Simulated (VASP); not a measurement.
# CaH5 (P6/mmm) in VASP: single point with PBE

Aim: the single point of CaH5 with PBE.

Program: VASP 6.6.1. These are calculated values, not measurements. Logs are shortened: lines on timing, memory, paths and dates and some standing lists are left out, and cuts for length are marked.

## 1. The cell of the first run

Symmetry: P6/mmm, No. 191, hexagonal system. The conventional cell has a = 3.090 Å, b = 3.090 Å, c = 7.052 Å, α = 90.00°, β = 90.00°, γ = 120.00°. Within 2.8 Å of Ca (site symmetry 6/mmm) lie 2 H at 2.12 Å. H (site symmetry mmm) has 8 H at 1.54 to 2.09 Å within 2.1 Å. H (site symmetry 6mm) has 7 H at 2.09 to 2.80 Å and 1 Ca at 2.12 Å within 2.9 Å.

## 2. Single point, PBE

POSCAR

```
CaH5
1.0
    3.0898001008      0.0000000000      0.0000000000
   -1.5449000504      2.6758453799      0.0000000000
    0.0000000000      0.0000000000      7.0518004530
Ca H
1 5
Direct
    0.0000000000      0.0000000000      0.5000000000
    0.5000000000      0.0000000000      0.0000000000
    0.0000000000      0.5000000000      0.0000000000
    0.5000000000      0.5000000000      0.0000000000
    0.0000000000      0.0000000000      0.8011347421
    0.0000000000      0.0000000000      0.1988652579
```

INCAR.step1

```
PREC = Accurate
ENCUT = 400
EDIFF = 1E-6
ISMEAR = 0
SIGMA = 0.1
LREAL = F
LASPH = T
NELM = 120
ALGO = Normal
ISIF = 2
LWAVE = F
LCHARG = T
GGA = PE
NBANDS = 16
GGA_COMPAT = F
NEDOS = 2001
LORBIT = 11
```

KPOINTS.step1

```
regular mesh
0
Gamma
  12 12 6
```

INCAR.step2

```
PREC = Accurate
ENCUT = 400
EDIFF = 1E-6
ISMEAR = -5
SIGMA = 0.1
LREAL = F
LASPH = T
NELM = 120
ALGO = Normal
ISIF = 2
LWAVE = F
LCHARG = F
GGA = PE
LORBIT = 11
NEDOS = 1001
ICHARG = 11
GGA_COMPAT = F
```

KPOINTS.step2

```
regular mesh
0
Gamma
  18 18 9
```

Potentials or basis: VASP PAW PBE potentials, release 64 (Ca_sv, H).

Command:

```console
> cat potpaw_PBE.64/Ca_sv/POTCAR potpaw_PBE.64/H/POTCAR > POTCAR
> cp INCAR.step1 INCAR
> cp KPOINTS.step1 KPOINTS
> mpirun -np 1 vasp_std > vasp.out
> cp INCAR.step2 INCAR
> cp KPOINTS.step2 KPOINTS
> mpirun -np 1 vasp_std > vasp.out
```

OUTCAR:

```text
PREC = Accurate
   ENCUT = 400
   EDIFF = 1E-6
   ISMEAR = -5
   LREAL = F
   LASPH = T
   NELM = 120
   ISIF = 2
   GGA = PE
   LORBIT = 11
   ICHARG = 11

 ion  position               nearest neighbor table
   1  0.000  0.000  0.500-
   2  0.500  0.000  0.000-
   3  0.000  0.500  0.000-
   4  0.500  0.500  0.000-
   5  0.000  0.000  0.801-
   6  0.000  0.000  0.199-

  LATTYP: Found a hexagonal cell.
 ALAT       =     3.0898001008
 C/A-ratio  =     2.2822837151

  Lattice vectors:

 A1 = (   3.0898001008,   0.0000000000,   0.0000000000)
 A2 = (  -1.5449000504,   2.6758453799,   0.0000000000)
 A3 = (   0.0000000000,   0.0000000000,   7.0518004530)

Analysis of symmetry for initial positions (statically):
=====================================================================
 Subroutine PRICEL returns:
 Original cell was already a primitive cell.

 Routine SETGRP: Setting up the symmetry group for a
 hexagonal supercell.

 Subroutine GETGRP returns: Found 24 space group operations
 (whereof 24 operations were pure point group operations)
 out of a pool of 24 trial point group operations.

The static configuration has the point symmetry D_6h.

Analysis of symmetry for dynamics (positions and initial velocities):
=====================================================================
 Subroutine PRICEL returns:
 Original cell was already a primitive cell.

 Routine SETGRP: Setting up the symmetry group for a
 hexagonal supercell.

 Subroutine GETGRP returns: Found 24 space group operations
 (whereof 24 operations were pure point group operations)
 out of a pool of 24 trial point group operations.

The dynamic configuration has the point symmetry D_6h.

 Subroutine INISYM returns: Found 24 space group operations
 (whereof 24 operations are pure point group operations),
 and found     1 'primitive' translations

----------------------------------------------------------------------------------------

                                     Primitive cell

  volume of cell :      58.3031

  direct lattice vectors                    reciprocal lattice vectors
     3.089800101  0.000000000  0.000000000     0.323645533  0.186856836  0.000000000
    -1.544900050  2.675845380  0.000000000     0.000000000  0.373713671  0.000000000
     0.000000000  0.000000000  7.051800453     0.000000000  0.000000000  0.141807756

  length of vectors
     3.089800101  3.089800101  7.051800453     0.373713671  0.373713671  0.141807756

  position of ions in fractional coordinates (direct lattice)
     0.000000000  0.000000000  0.500000000
     0.500000000  0.000000000  0.000000000
     0.000000000  0.500000000  0.000000000
     0.500000000  0.500000000  0.000000000
     0.000000000  0.000000000  0.801134742
     0.000000000  0.000000000  0.198865258

  ion indices of the primitive-cell ions
   primitive index   ion index
                 1           1
                 2           2
                 3           3
                 4           4
                 5           5
                 6           6

----------------------------------------------------------------------------------------

 KPOINTS: regular mesh

Automatic generation of k-mesh.
 Grid dimensions read from file:
 generate k-points for:   18   18    9

 Generating k-lattice:

  Cartesian coordinates                     Fractional coordinates (reciprocal lattice)
     0.017980307  0.010380935  0.000000000     0.055555556  0.000000000  0.000000000
     0.000000000  0.020761871  0.000000000     0.000000000  0.055555556  0.000000000
     0.000000000  0.000000000  0.015756417     0.000000000  0.000000000  0.111111111

  Length of vectors
     0.020761871  0.020761871  0.015756417

  Shift w.r.t. Gamma in fractional coordinates (k-lattice)
     0.000000000  0.000000000  0.000000000

 TETIRR: Found   2805 inequivalent tetrahedra from    17496

 Subroutine IBZKPT returns following result:
 ===========================================

 Found    185 irreducible k-points:

 Following reciprocal coordinates:
            Coordinates               Weight
  0.000000  0.000000  0.000000      1.000000
  0.055556  0.000000  0.000000      6.000000
  0.111111  0.000000  0.000000      6.000000
  0.166667  0.000000  0.000000      6.000000
  0.222222  0.000000  0.000000      6.000000
  0.277778  0.000000  0.000000      6.000000
[... 16 lines left out ...]
  0.333333  0.111111  0.000000     12.000000
  0.388889  0.111111  0.000000     12.000000
 [... further k-points ...]
   k-points           NKPTS =    185   k-points in BZ     NKDIM =    185   number of bands    NBANDS=     11
   number of dos      NEDOS =   1001   number of ions     NIONS =      6
   total plane-waves  NPLWV =  19200
   dimension x,y,z NGX =    20 NGY =   20 NGZ =   48
   dimension x,y,z NGXF=    40 NGYF=   40 NGZF=   96
   ions per type =               1   5
   NGX,Y,Z   is equivalent  to a cutoff of  10.76, 10.76, 11.32 a.u.
   NGXF,Y,Z  is equivalent  to a cutoff of  21.52, 21.52, 22.63 a.u.
 SYSTEM =  unknown system
   PREC   = accura    normal or accurate (medium, high low for compatibility)
   ISTART =      0    job   : 0-new  1-cont  2-samecut
   ICHARG =     11    charge: 1-file 2-atom 10-const
   ISPIN  =      1    spin polarized calculation?
   LNONCOLLINEAR =      F non collinear calculations
   LSORBIT =      F    spin-orbit coupling
   LASPH  =      T    aspherical Exc in radial PAW
   ENCUT  =  400.0 eV  29.40 Ry    5.42 a.u.   5.04  5.04 11.50*2*pi/ulx,y,z
   NELM   =    120;   NELMIN=  2; NELMDL=  0     # of ELM steps
   EDIFF  = 0.1E-05   stopping-criterion for ELM
   LREAL  =      F    real-space projection
   EDIFFG = 0.1E-04   stopping-criterion for IOM
   NSW    =      0    number of steps for IOM
   IBRION =     -1    ionic relax: 0-MD 1-quasi-New 2-CG
   NFREE  =      0    steps in history (QN), initial steepest desc. (CG)
   ISIF   =      2    stress and relaxation
   ISYM   =      2    0-nonsym 1-usesym 2-fastsym
   POTIM  = 0.5000    time-step for ionic-motion
   TEBEG  =    0.0;   TEEND  =   0.0 temperature during run
   PSTRESS=    0.0 pullay stress
   NELECT =      15.0000    total number of electrons
   NUPDOWN=      -1.0000    fix difference up-down
   EMIN   =  10.00;   EMAX   =-10.00  energy-range for DOS
   EFERMI =   0.00;   METHOD = LEGACY
   ISMEAR =    -5;   SIGMA  =   0.10  broadening in eV -4-tet -1-fermi 0-gaus
   EFERMI_NEDOS =   21; number of points for ismear=-14 and -15
   IALGO  =     38    algorithm
   IMIX   =      4    mixing-type and parameters
     AMIX     =   0.40;   BMIX     =  1.00
     AMIX_MAG =   1.60;   BMIX_MAG =  1.00
  volume/ion in A,a.u.               =       9.72        65.57
  Fermi-wavevector in a.u.,A,eV,Ry     =   1.041217  1.967616 14.750536  1.084134
  Thomas-Fermi vector in A             =   2.175828
   LORBIT       =     11    0 simple, 1 ext, 2 COOP (PROOUT), +10 PAW based schemes
   GGA     = PE    functional components
   LHFCALC =     F    Hartree Fock is set to
   AEXX    =    0.0000 exact exchange contribution
   IVDW    =     0    specifies the selected vdW correction
   LEPSILON=     F    determine dielectric tensor
   LRPA    =     F    only Hartree local field effects (RPA)
 non-spin polarized calculation
 Fermi weights with tetrahedron method with Bloechl corrections
  energy-cutoff  :      400.00
  volume of cell :       58.30
 maximum number of plane-waves:      1083

 number of electron      14.9999994 magnetization

 Free energy of the ion-electron system (eV)
  ---------------------------------------------------
  ext. energy  EPLUGINS =         0.00000000
  ---------------------------------------------------
  free energy    TOTEN  =       -12.08382610 eV

  energy without entropy =      -12.08382610  energy(sigma->0) =      -12.08382610

 E-fermi :   0.6103     XC(G=0):  -8.5863

 val. band max:        0.6333419771   @ k =   0.3333   0.3333   0.1111
 cond. band min:       0.6070504465   @ k =   0.3889   0.0000   0.4444
 fundamental gap:     -0.0262915306
 Fermi energy:         0.6102682470

 k-point     1 :       0.0000    0.0000    0.0000
  band No.  band energies     occupation
      1     -40.6184      2.00000
      2     -21.3954      2.00000
      3     -21.3045      2.00000
      4     -21.3045      2.00000
      5      -8.4238      2.00000
      6      -2.4725      2.00000
      7      -2.2948      2.00000
      8       0.2408      2.00000
      9       3.6106      0.00000
     10       3.6106      0.00000
     11       6.1712      0.00000

 k-point     2 :       0.0556    0.0000    0.0000
  band No.  band energies     occupation
      1     -40.6134      2.00000
      2     -21.3904      2.00000
      3     -21.3362      2.00000
      4     -21.3113      2.00000
      5      -8.3637      2.00000
      6      -2.3900      2.00000
      7      -2.2508      2.00000
      8       0.2826      2.00000
      9       3.5091      0.00000
     10       3.6860      0.00000
     11       5.8387      0.00000

 k-point     3 :       0.1111    0.0000    0.0000
  band No.  band energies     occupation
      1     -40.5987      2.00000
      2     -21.4265      2.00000
      3     -21.3760      2.00000
      4     -21.3306      2.00000
      5      -8.1831      2.00000
      6      -2.1531      2.00000
      7      -2.1181      2.00000
      8       0.4027      2.00000
      9       3.2405      0.00000
     10       3.9087      0.00000
     11       5.2298      0.00000
[... 267 lines left out ...]
 k-point    23 :       0.3333    0.1111    0.0000
  band No.  band energies     occupation
      1     -40.4612      2.00000
      2     -22.1546      2.00000
      3     -21.5670      2.00000
      4     -21.2414      2.00000
      5      -5.3659      2.00000
      6      -1.4446      2.00000
      7      -0.2425      2.00000
      8       0.5645      1.81288
      9       1.1624      0.00000
     10       2.3503      0.00000
     11       2.8138      0.00000

 k-point    24 :       0.3889    0.1111    0.0000
  band No.  band energies     occupation
      1     -40.4470      2.00000
      2     -22.2243      2.00000
      3     -21.5913      2.00000
      4     -21.2275      2.00000
      5      -4.5499      2.00000
      6      -2.3796      2.00000
      7       0.1789      2.00000
      8       0.5355      2.03014
      9       1.1208      0.00000
     10       1.9103      0.00000
     11       3.1351      0.00000

 [... further k-points ...]
[... 5 lines left out ...]
  --------------------------------------------------------------------------------------
  -------------------------------------------------------------------------------------
  Total        0.0514550      0.0514550     -1.6814653      0.0000000     -0.0000000      0.0000000
  in kB        1.4139913      1.4139913    -46.2069252      0.0000000     -0.0000000      0.0000000
  external PRESSURE =     -14.4596475 kB  Pullay stress =       0.0000000 kB

 VOLUME and BASIS-vectors are now :
 -----------------------------------------------------------------------------
  energy-cutoff  :      400.00
  volume of cell :       58.30
      direct lattice vectors                 reciprocal lattice vectors
     3.089800101  0.000000000  0.000000000     0.323645533  0.186856836  0.000000000
    -1.544900050  2.675845380  0.000000000     0.000000000  0.373713671  0.000000000
     0.000000000  0.000000000  7.051800453     0.000000000  0.000000000  0.141807756

 POSITION                                       TOTAL-FORCE (eV/Angst)
 -----------------------------------------------------------------------------------
      0.00000      0.00000      3.52590         0.000000      0.000000      0.000000
      1.54490      0.00000      0.00000         0.000000      0.000000      0.000000
     -0.77245      1.33792      0.00000         0.000000      0.000000      0.000000
      0.77245      1.33792      0.00000         0.000000      0.000000      0.000000
      0.00000      0.00000      5.64944        -0.000000      0.000000      0.027135
      0.00000      0.00000      1.40236         0.000000     -0.000000     -0.027135
 -----------------------------------------------------------------------------------
    total drift:                               -0.000000      0.000000      0.000000

  FREE ENERGIE OF THE ION-ELECTRON SYSTEM (eV)
  ---------------------------------------------------
  free  energy   TOTEN  =       -12.0838261028 eV

  energy  without entropy=      -12.0838261028  energy(sigma->0) =      -12.08382610

 total charge

# of ion       s       p       d       tot
------------------------------------------
    1        2.117   5.825   0.335   8.277
    2        0.370   0.011   0.000   0.382
    3        0.370   0.011   0.000   0.382
    4        0.370   0.011   0.000   0.382
    5        0.468   0.003   0.000   0.471
    6        0.468   0.003   0.000   0.471
--------------------------------------------------
tot          4.164   5.865   0.335  10.365
```

Run time: 92 s. Hardware: 1 thread of Intel Xeon 8481C, shared host; peak memory 0.21 GiB.

What came out:

| Item | Value |
| --- | --- |
| Valence electrons inside the program's atomic spheres | Ca 8.28; H 0.38, 0.47 (each value once) |

Caveat: an odd number of electrons without spin polarisation forces a metal; a magnetic or distorted state may lie lower.
